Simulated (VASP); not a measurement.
A run of VASP 6.6.1:

The input INCAR:

```
PREC = Accurate ; ENCUT = 600
EDIFF = 1E-6 ; ISMEAR = 0
SIGMA = 0.1 ; LREAL = F
LASPH = T ; NELM = 60
ALGO = Normal ; ISIF = 3
LWAVE = F ; LCHARG = F
GGA = PE ; IBRION = 2
NSW = 80 ; EDIFFG = -0.025
```

The input KPOINTS:

```
regular mesh
0
Gamma
  4 4 2
```

POSCAR

```
P
1.0
    4.6377242461      2.6989931382      1.6065925863
   -4.6205133838      2.7185143462      1.5226948563
    0.0682334486     -5.4836793105      6.3711133032
P
12
Direct
    0.9860134993      0.8031425954      0.4930366697
    0.4673275164      0.2978729618      1.0004924162
    0.8562487366      0.3287575045      0.1448810736
    0.3567151659      0.8321120420      0.6463642598
    0.0494309265      0.7435526003      0.2328467012
    0.5456235975      0.2407199249      0.7329067442
    0.5160147263      0.7078836011      0.0047848542
    0.0289679174      0.2243087456      0.5126282360
    0.6456167448      0.1630026493      0.3531807606
    0.1424487662      0.6537107064      0.8489454439
    0.4436310557      0.7602111706      0.2637296655
    0.9619613472      0.2447254980      0.7662031751
```

Potentials or basis: VASP PAW PBE potentials, release 64 (P).

The run is started by

```console
$ cat potpaw_PBE.64/P/POTCAR > POTCAR
$ mpirun -np 1 vasp_std > vasp.out
```

Hardware: 1 thread of Intel Xeon 8259CL (shared host).

How long does it take, and how much memory?

Wall time 71 min on 1 thread of Intel Xeon 8259CL, on a shared host, peak memory 0.49 GiB. Counts: scf iterations 130, k points 20, ion steps 18.
